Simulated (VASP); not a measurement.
Input of a VASP 6.6.1 run:

POSCAR

```
ZrO2
1.0
   -1.9799692542      1.9799692542      5.1795826339
    1.9799692542     -1.9799692542      5.1795826339
    1.9799692542      1.9799692542     -5.1795826339
Zr O
2 4
Direct
    0.0000000000      0.0000000000      0.0000000000
    0.7500000000      0.2500000000      0.5000000000
    0.7955846866      0.7955846866      0.0000000000
    0.2044153134      0.2044153134      0.0000000000
    0.9544153134      0.4544153134      0.5000000000
    0.5455846866      0.0455846866      0.5000000000
```

The input INCAR.step1:

```
SYSTEM = ZrO2
PREC = Accurate
ENCUT = 660
ISMEAR = 0
SIGMA = 0.02
LREAL = .False.
LASPH = .True.
NELM = 120
NBANDS = 33
GGA = PE
ALGO = Normal
EDIFF = 1E-5
LWAVE = .True.
LCHARG = .False.
GGA_COMPAT = .False.
```

File INCAR.step2:

```
SYSTEM = ZrO2
PREC = Accurate
ENCUT = 660
EDIFF = 1E-6
ISMEAR = 0
SIGMA = 0.02
LREAL = .False.
LASPH = .True.
NELM = 120
ALGO = Normal
ISIF = 2
LWAVE = .False.
LCHARG = .True.
METAGGA = R2SCAN
LMIXTAU = .True.
LELF = .True.
LVHAR = .True.
NBANDS = 33
ISTART = 1
GGA_COMPAT = .False.
```

The input KPOINTS:

```
regular mesh
0
Gamma
  8 8 8
  0 0 0
```

Potentials or basis: VASP PAW PBE potentials, release 64 (Zr_sv, O).

Run with:

```sh
$ cat potpaw_PBE.64/Zr_sv/POTCAR potpaw_PBE.64/O/POTCAR > POTCAR
$ cp INCAR.step1 INCAR
$ mpirun -np 1 vasp_std > vasp.out
$ cp INCAR.step2 INCAR
$ mpirun -np 1 vasp_std > vasp.out
```

Task: Estimate the pressure.

Result: 12.2 GPa.

Task: Predict the band gap on the k mesh.

Result: 4.56 eV (least direct gap 4.78 eV).

Stress tensor (GPa, compression positive):
```
12.16  0.00  0.00
 0.00 12.16  0.00
 0.00  0.00 12.24
```

Caveat: the cell stands under pressure; the PAW data sets were made with another functional, which shifts forces and pressure a little. A k mesh can miss the band edges.

Run time: the r2SCAN single point behind this (6 atoms in its input) needed 50 min of wall time on one MPI rank of Intel Xeon 8259CL. The host was shared, so the time is rough.
